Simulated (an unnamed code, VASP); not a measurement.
## NiO: VASP beside the unnamed code

Contents of INCAR:

```
SYSTEM = NiO
ALGO = Normal
EDIFF = 1E-7
EDIFFG = -0.01
ENCUT = 700
GGA = PE
GGA_COMPAT = .FALSE.
IBRION = 2
ISIF = 3
ISMEAR = 0
ISPIN = 2
IVDW = 13
LASPH = .TRUE.
LCHARG = .FALSE.
LDAU = .TRUE.
LDAUJ = 0 0
LDAUL = 2 -1
LDAUPRINT = 1
LDAUTYPE = 2
LDAUU = 8 0
LMAXMIX = 4
LORBIT = 11
LREAL = .FALSE.
LWAVE = .FALSE.
MAGMOM = 1.94 0.17
NELM = 200
NELMIN = 4
NSW = 60
PREC = Accurate
SIGMA = 0.02
```

KPOINTS

```
k-points
0
G
  11 11 11
  0 0 0
```

The input POSCAR:

```
NiO
1.0
    0.0000000000      2.0859016414      2.0859016414
    2.0859016414      0.0000000000      2.0859016414
    2.0859016414      2.0859016414      0.0000000000
Ni O
1 1
Direct
    0.0000000000      0.0000000000      0.0000000000
    0.5000000000      0.5000000000      0.5000000000
```

Contents of input.yaml:

```yaml
crystal:
  lattice:
    - [0.0, 2.0859016414, 2.0859016414]
    - [2.0859016414, 0.0, 2.0859016414]
    - [2.0859016414, 2.0859016414, 0.0]
  atoms:
    - { symbol: Ni, position: [0.0, 0.0, 0.0] }
    - { symbol: O, position: [0.5, 0.5, 0.5] }
hamiltonian:
  xc: pbe
  pseudopotentials: { kind: paw }
  dispersion: d4
  hubbard: { sites: [{ species: Ni, l: d, u_eff: 8.0 }], projectors: atomic }
magnetization:
  spin_polarized: true
kpoints:
  mp_grid: { grid: [11, 11, 11] }
scf:
  occupations: { method: gaussian, width: 0.02 }
output:
  forces: true
  stress: true
  write_density: true
  write_potential: true
  elf: true
  volumetric_format: npy
relax:
  f_tol: 0.01
  max_steps: 40
  cell: { stress_tol: 0.05 }
```

Alike in both runs: task relaxation of cell and atoms; functional PBE; dispersion D4; k mesh 11 × 11 × 11; occupations gaussian, width 0.02 eV; collinear spin; Hubbard terms Ni d U = 8.0 eV.

|  | VASP | unnamed code |
| --- | --- | --- |
| version | VASP 6.6.1 | unnamed code |
| potentials or method | VASP PAW PBE potentials, release 64 (Ni_sv_GW, O) | unnamed-code PAW |
| plane-wave cutoff (eV) | 700 | 420 |
| valence electrons in the cell | 24 | 24 |

```tsv
	VASP	unnamed code	unnamed code less VASP
gap on the k mesh at the Fermi level, each at its own relaxed structure (eV)	2.34	1.82	-0.520
net moment per atom (μB)	1.00	1.00	0.000
size of the moment on the site where the two differ most (μB)	1.83	1.77	-0.060
relaxed volume (Å³/atom)	9.44	9.71	+0.267
relaxed length of the cell vector where the two differ most in proportion (Å)	2.989	3.017	+0.0279
```

Site moments also hang on the region over which each program counts them. The programs project onto different local orbitals, so the same U acts differently, and such runs can settle in different states.

Noted on the unnamed code's run: the magnetic or orbital state may not be the lowest; odd divisions of the mesh miss points on the zone boundary, where band edges often lie, so the gap on the mesh can be too wide; the plane-wave basis is chosen anew once the cell has moved, so the energies of steps on either side of that aren't comparable.

Time and hardware:

|  | VASP | unnamed code |
| --- | --- | --- |
| wall time | not given | 36 s |
| run on | 1 core | 1 thread |
| processor | Intel Xeon Platinum 8559C (Emerald Rapids) | Arm Neoverse V2 |
| launch command | `mpirun -np 1 vasp_std > vasp.out` | `dft run input.yaml --threads 1 --pin off --max-ram 2560MiB --backend cpu --events-out ev --progress --plain --runs-dir out` |

Each run was timed once on a host shared with other jobs, which can slow it. The unnamed code's time covers its whole relaxation, of 12 steps. The unnamed code was a development build.
